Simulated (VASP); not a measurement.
# BP (Imm2) in VASP: a series of runs, part 2 of 2

VASP 6.6.1. The steps go on from the part before.

## (3) Single point, PBE

File INCAR:

```
ALGO     = Normal         # electronic algorithm
EDIFF    = 1E-6           # SCF threshold, eV
ENCUT    = 500            # plane-wave cutoff, eV
GGA      = PE             # functional
GGA_COMPAT= F            
ISIF     = 2              # what is computed and relaxed
ISMEAR   = -1             # smearing method
LASPH    = T              # aspherical terms in the spheres
LCHARG   = F              # write CHGCAR
LREAL    = F              # projectors in reciprocal space
LWAVE    = F              # write WAVECAR
NBANDS   = 11             # bands
NELM     = 120            # most SCF steps
PREC     = Accurate       # precision mode
SIGMA    = 0.05           # smearing width, eV
```

File KPOINTS:

```
k-points
0
Gamma
  8 8 8
```

File POSCAR:

```
BP
1.0
    0.0037816667      2.2690000000      2.2690000000
    2.2690000000      0.0037816667      2.2690000000
    2.2727816667      2.2727816667      0.0000000000
B P
1 1
Direct
    0.0000000000      0.0000000000      0.0000000000
    0.2500000000      0.2500000000      0.2500000000
```

Potentials or basis: VASP PAW PBE potentials, release 64 (B, P).

Command:

```console
$ cat potpaw_PBE.64/B/POTCAR potpaw_PBE.64/P/POTCAR > POTCAR
$ mpirun -np 1 vasp_std > vasp.out
```

OUTCAR:

```text
EDIFF = 1E-6
   ENCUT = 500
   GGA = PE
   ISIF = 2
   ISMEAR = -1
   LASPH = T
   LREAL = F
   NELM = 120
   PREC = Accurate

 ion  position               nearest neighbor table
   1  0.000  0.000  0.000-   2 1.96   2 1.96   2 1.97   2 1.97
   2  0.250  0.250  0.250-   1 1.96   1 1.96   1 1.97   1 1.97

  LATTYP: Found a body centered orthorhombic cell.
 ALAT       =     3.2035024887
 B/A-ratio  =     1.0033388982
 C/A-ratio  =     1.4165745199

  Lattice vectors:

 A1 = (   2.2690000000,   0.0037816667,  -2.2690000000)
 A2 = (  -2.2690000000,  -0.0037816667,  -2.2690000000)
 A3 = (   0.0037816667,   2.2690000000,   2.2690000000)

Analysis of symmetry for initial positions (statically):
=====================================================================
 Subroutine PRICEL returns:
 Original cell was already a primitive cell.

 Routine SETGRP: Setting up the symmetry group for a
 body centered orthorhombic supercell.

 Subroutine GETGRP returns: Found  4 space group operations
 (whereof  4 operations were pure point group operations)
 out of a pool of  8 trial point group operations.

The static configuration has the point symmetry C_2v.

Analysis of symmetry for dynamics (positions and initial velocities):
=====================================================================
 Subroutine PRICEL returns:
 Original cell was already a primitive cell.

 Routine SETGRP: Setting up the symmetry group for a
 body centered orthorhombic supercell.

 Subroutine GETGRP returns: Found  4 space group operations
 (whereof  4 operations were pure point group operations)
 out of a pool of  8 trial point group operations.

The dynamic configuration has the point symmetry C_2v.

 Subroutine INISYM returns: Found  4 space group operations
 (whereof  4 operations are pure point group operations),
 and found     1 'primitive' translations

[... 119 lines left out ...]
   GGA     = PE    functional components
   LHFCALC =     F    Hartree Fock is set to
   AEXX    =    0.0000 exact exchange contribution
   IVDW    =     0    specifies the selected vdW correction
   LEPSILON=     F    determine dielectric tensor
   LRPA    =     F    only Hartree local field effects (RPA)
 non-spin polarized calculation
  energy-cutoff  :      500.00
  volume of cell :       23.36
 maximum number of plane-waves:       609
   NGX = 11   NGY = 11   NGZ = 11

 number of electron       8.0000000 magnetization

 Free energy of the ion-electron system (eV)
  ---------------------------------------------------
  ext. energy  EPLUGINS =         0.00000000
  ---------------------------------------------------
  free energy    TOTEN  =       -12.92811365 eV

  energy without entropy =      -12.92811358  energy(sigma->0) =      -12.92811361

 E-fermi :   8.0477     XC(G=0): -10.9068

 val. band max:        7.4382903858   @ k =   0.0000   0.0000   0.0000
 cond. band min:       8.7024056833   @ k =   0.3750   0.3750   0.0000
 fundamental gap:      1.2641152975
 Fermi energy:         8.0476667636

 k-point     1 :       0.0000    0.0000    0.0000
  band No.  band energies     occupation
      1      -8.0269      2.00000
      2       7.4295      1.99999
      3       7.4337      1.99999
      4       7.4383      1.99999
      5      10.8002      0.00000
      6      10.8336      0.00000
      7      10.8683      0.00000
      8      14.8088      0.00000
      9      18.9465      0.00000
     10      19.5620      0.00000
     11      19.5621      0.00000
[... 309 lines left out ...]
 k-point    24 :       0.2500   -0.0000    0.1250
  band No.  band energies     occupation
      1      -7.0040      2.00000
      2       3.6442      2.00000
      3       5.5150      2.00000
      4       5.9140      2.00000
      5      10.4959      0.00000
      6      13.0588      0.00000
      7      13.4938      0.00000
      8      14.5263      0.00000
      9      18.6982      0.00000
     10      19.9695      0.00000
     11      21.3613      0.00000

 [... further k-points ...]

------------------------ aborting loop because EDIFF is reached ----------------------------------------

  FORCE on cell =-STRESS in cart. coord.  units (eV):
  Direction    XX          YY          ZZ          XY          YZ          ZX
  --------------------------------------------------------------------------------------
  -------------------------------------------------------------------------------------
  Total        0.1337390      0.1337390      0.1334537     -0.1003435      0.0000000      0.0000000
  in kB        9.1714142      9.1714142      9.1518500     -6.8812500      0.0000000      0.0000000
  external PRESSURE =       9.1648928 kB  Pullay stress =       0.0000000 kB

 VOLUME and BASIS-vectors are now :
 -----------------------------------------------------------------------------
  energy-cutoff  :      500.00
  volume of cell :       23.36
      direct lattice vectors                 reciprocal lattice vectors
     0.003781667  2.269000000  2.269000000    -0.220729275  0.220729275  0.220361393
     2.269000000  0.003781667  2.269000000     0.220729275 -0.220729275  0.220361393
     2.272781667  2.272781667  0.000000000     0.219994735  0.219994735 -0.220361393

 POSITION                                       TOTAL-FORCE (eV/Angst)
 -----------------------------------------------------------------------------------
      0.00000      0.00000      0.00000         0.000000      0.000000      0.024220
      1.13639      1.13639      1.13450        -0.000000     -0.000000     -0.024220
 -----------------------------------------------------------------------------------
    total drift:                                0.000000      0.000000      0.000002

  FREE ENERGIE OF THE ION-ELECTRON SYSTEM (eV)
  ---------------------------------------------------
  free  energy   TOTEN  =       -12.9281136508 eV

  energy  without entropy=      -12.9281135753  energy(sigma->0) =      -12.92811361
```

stdout:

```text
POSCAR found type information on POSCAR B P
 POSCAR found :  2 types and       2 ions
 scaLAPACK will be used
 LDA part: xc-table for (Slater+PW92), standard interpolation
 POSCAR, INCAR and KPOINTS ok, starting setup
 FFT: planning ... GRIDC
 FFT: planning ... GRID_SOFT
 FFT: planning ... GRID
 WAVECAR not read
 entering main loop
```

Wall time 11 s (1 thread of Intel Xeon Platinum 8259CL at 2.50GHz (Skylake/Cascade Lake), shared host); peak memory 0.14 GiB.

Results:

* Free energy: -12.9281 eV
* Pressure: 0.9 GPa
* Largest force: 0.024 eV/Å
* Band gap on the k mesh: 1.26 eV (least direct gap 3.36 eV)

Forces on the atoms (eV/Å):
```
B    0.000  0.000  0.024
P    0.000  0.000 -0.024
```

A k mesh can miss the band edges.

## (4) Single point, PBE

File INCAR:

```
PREC = Accurate
ENCUT = 500
EDIFF = 1E-6
ISMEAR = -1
SIGMA = 0.05
LREAL = False
LASPH = True
NELM = 120
ALGO = Normal
ISIF = 2
LWAVE = False
LCHARG = False
GGA = PE
NBANDS = 11
GGA_COMPAT = False
```

File KPOINTS:

```
Automatic mesh
0
Gamma
  8 8 8
```

File POSCAR:

```
BP
1.0
    0.0075633333      2.2690000000      2.2690000000
    2.2690000000      0.0075633333      2.2690000000
    2.2765633333      2.2765633333      0.0000000000
B P
1 1
Direct
    0.0000000000      0.0000000000      0.0000000000
    0.2500000000      0.2500000000      0.2500000000
```

Command:

```console
$ cat potpaw_PBE.64/B/POTCAR potpaw_PBE.64/P/POTCAR > POTCAR
$ mpirun -np 1 vasp_std > vasp.out
```

Run time: 12 s. Hardware: 1 thread of Intel Xeon Platinum 8259CL at 2.50GHz (Skylake/Cascade Lake), shared host; peak memory 0.15 GiB.

It converged, with:

```
Free energy            : -12.9276 eV
Pressure               : 0.9 GPa
Largest force          : 0.048 eV/Å
Band gap on the k mesh : 1.26 eV (least direct gap 3.32 eV)
```

Forces in eV/Å, atoms in the order of the input:
```
B    0.000  0.000  0.048
P    0.000  0.000 -0.048
```

Stress tensor (GPa, compression positive):
```
 0.93 -1.38  0.00
-1.38  0.93  0.00
 0.00  0.00  0.93
```

Levels at points of the mesh, in eV from the valence-band top:
```csv
k point,band 1,band 2,band 3,band 4,band 5,band 6,band 7,band 8
"(0.00, 0.00, 0.00)",-15.47,-0.02,-0.01,0.00,3.32,3.39,3.46,7.37
"(0.50, 0.00, 0.00)",-12.12,-9.04,-1.79,-1.79,3.73,4.65,4.73,10.10
"(0.50, 0.50, 0.00)",-10.62,-8.59,-4.17,-4.07,1.31,1.66,12.09,12.14
"(0.00, 0.00, 0.50)",-12.17,-9.04,-1.75,-1.74,3.82,4.68,4.76,10.14
"(0.50, 0.00, 0.50)",-10.62,-8.59,-4.12,-4.12,1.32,1.65,12.11,12.11
```

A k mesh can miss the band edges. As with any semilocal functional, this PBE gap is likely too small.

## (5) Single point, PBE

INCAR is that of step 4.

KPOINTS is that of step 4.

File POSCAR:

```
BP
1.0
    0.0113450000      2.2690000000      2.2690000000
    2.2690000000      0.0113450000      2.2690000000
    2.2803450000      2.2803450000      0.0000000000
B P
1 1
Direct
    0.0000000000      0.0000000000      0.0000000000
    0.2500000000      0.2500000000      0.2500000000
```

Command:

```console
$ cat potpaw_PBE.64/B/POTCAR potpaw_PBE.64/P/POTCAR > POTCAR
$ mpirun -np 1 vasp_std > vasp.out
```

It took 12 s on 1 thread of Intel Xeon Platinum 8259CL at 2.50GHz (Skylake/Cascade Lake), shared host; peak memory 0.14 GiB.

The run converged. Its results:

```yaml
Free_energy: -12.9268 eV
Pressure: 0.9 GPa
Largest_force: 0.073 eV/Å
Band_gap_on_the_k_mesh: 1.25 eV (least direct gap 3.29 eV)
```

Forces on the atoms (eV/Å):
```
B    0.000  0.000  0.073
P    0.000  0.000 -0.073
```

Stress tensor (GPa, compression positive):
```
 0.95 -2.06  0.00
-2.06  0.95  0.00
 0.00  0.00  0.93
```

Levels at points of the mesh, in eV from the valence-band top:
```
           k point  band 1  band 2  band 3  band 4  band 5  band 6  band 7  band 8  band 9
(0.00, 0.00, 0.00)  -15.47   -0.03   -0.01    0.00    3.28    3.38    3.49    7.37   11.50
(0.50, 0.00, 0.00)  -12.11   -9.05   -1.81   -1.80    3.70    4.62    4.73   10.08   14.56
(0.50, 0.50, 0.00)  -10.62   -8.60   -4.20   -4.05    1.29    1.67   12.07   12.15   15.22
(0.00, 0.00, 0.50)  -12.19   -9.04   -1.74   -1.74    3.83    4.67    4.78   10.15   14.48
(0.50, 0.00, 0.50)  -10.62   -8.60   -4.13   -4.13    1.32    1.65   12.10   12.11   15.22
```

A k mesh can miss the band edges. A hybrid or GW would open this gap; PBE tends to underestimate it.

## (6) Overview

| cell | gap on the mesh (eV) | pressure (GPa) | largest force (eV/Å) |
| --- | --- | --- | --- |
| a = 3.209, b = 3.209, c = 3.204 Å, angles 60.1, 60.1, 60.1°, 2 atoms | 1.26 | 0.9 | 0.02 |
| a = 3.209, b = 3.209, c = 3.214 Å, angles 59.9, 59.9, 59.9°, 2 atoms | 1.26 | 0.9 | 0.02 |
| a = 3.209, b = 3.209, c = 3.220 Å, angles 59.9, 59.9, 59.8°, 2 atoms | 1.26 | 0.9 | 0.05 |
| a = 3.209, b = 3.209, c = 3.225 Å, angles 59.8, 59.8, 59.7°, 2 atoms | 1.25 | 0.9 | 0.07 |

Alike in all rows: task single point; level PBE; potentials or basis VASP PAW PBE potentials, release 64 (B, P); no spin polarisation; k mesh 8 × 8 × 8; cutoff (eV) 500; smearing fermi-dirac 0.05 eV.

Absolute energies hang on the potentials; compare differences alone.
